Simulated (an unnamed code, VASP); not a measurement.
## LiF: VASP beside the unnamed code

```
CELL_PARAMETERS angstrom
0.00000 2.09304 2.09304
2.09304 0.00000 2.09304
2.09304 2.09304 0.00000
ATOMIC_POSITIONS crystal
Li 0.00000 0.00000 0.00000
F 0.50000 0.50000 0.50000
```

Alike in both runs: task single point; functional PBE; k mesh 10 × 10 × 10; occupations gaussian, width 0.02 eV; no spin polarisation.

```csv
,VASP,unnamed code
version,VASP 6.6.1,unnamed code
potentials or method,"VASP PAW PBE potentials, release 64 (Li_sv, F)","scalar-relativistic, plane waves, PAW"
plane-wave cutoff (eV),750,600
valence electrons in the cell,10,10
```

VASP gave:

- gap on the k mesh at the Fermi level (eV): 8.12
- least direct gap on the mesh (eV): 8.12
- pressure (GPa): -5.4

Task: Estimate the unnamed code's values.

Result: gap on the k mesh at the Fermi level (eV): 8.13; least direct gap on the mesh (eV): 8.13; pressure (GPa): -4.8.

Run times:

|  | VASP | unnamed code |
| --- | --- | --- |
| wall time | not given | 0.96 s |
| run on | 1 core | 1 thread |
| processor | Intel Xeon Platinum 8259CL (Skylake/Cascade Lake) | Arm Neoverse V2 |
| launch command | `mpirun -np 1 vasp_std > vasp.out` | `dft run input.yaml --threads 1 --pin off --max-ram 3072MiB --backend cpu --events-out ev --progress --plain --runs-dir out` |

Each time is that of a single run on a host shared with other jobs, which can slow it. A run may also have computed things that aren't shown. The unnamed code was a development build.
